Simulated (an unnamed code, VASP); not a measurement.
**Two plane-wave programs on Ba2ZnP2**

```xyz
10
Lattice="-3.3780 6.5540 3.1925 3.3780 -6.5540 3.1925 3.3780 6.5540 -3.1925" Properties=species:S:1:pos:R:3 pbc="T T T"
Ba    1.3010    4.7213    0.0000
Ba    2.0770    1.8327    3.1925
Ba    4.6790    1.8327    0.0000
Ba   -1.3010    4.7213    3.1925
Zn    0.0000    0.0000    1.5962
Zn    0.0000    0.0000    4.7888
P     1.3505    1.3866    0.0000
P     2.0275    5.1674    3.1925
P     1.3505   -1.3866    3.1925
P     2.0275    7.9406    0.0000
```

Alike in both runs: functional PBE; k mesh 6 × 6 × 6; occupations fermi-dirac, width 0.02 eV; no spin polarisation.

The unnamed code relaxed the structure, and its values are those at the end. VASP's run is a single point on that final structure, the one shown.

```csv
,VASP,unnamed code
version,VASP 6.6.1,unnamed code
potentials or method,"VASP PAW PBE potentials, release 64 (Ba_sv, Zn, P)","plane-wave PAW, scalar-relativistic"
plane-wave cutoff (eV),520,420
valence electrons in the cell,84,84
```

```tsv
	VASP	unnamed code	unnamed code less VASP
pressure (GPa)	1.5	0.9	-0.60
rms of the force components (eV/Å)	0.024	0.005	-0.0195
```

The unnamed code's warnings: stress scf threshold loose.

Neither program's run includes spin-orbit coupling.

Cost of the runs:

|  | unnamed code | VASP |
| --- | --- | --- |
| wall time | 129 s | not given |
| run on | 1 thread | 1 core |
| processor | Arm Neoverse V2 | AMD EPYC (Zen 3) |
| launch command | `dft run input.yaml --threads 1 --pin off --max-ram 3072MiB --backend cpu --events-out ev --progress --plain --runs-dir out` | `mpirun -np 1 vasp_std > vasp.out` |

Each time is that of a single run on a host shared with other jobs, which can slow it. The unnamed code's time covers its whole relaxation, of 3 steps. The unnamed code was a development build.
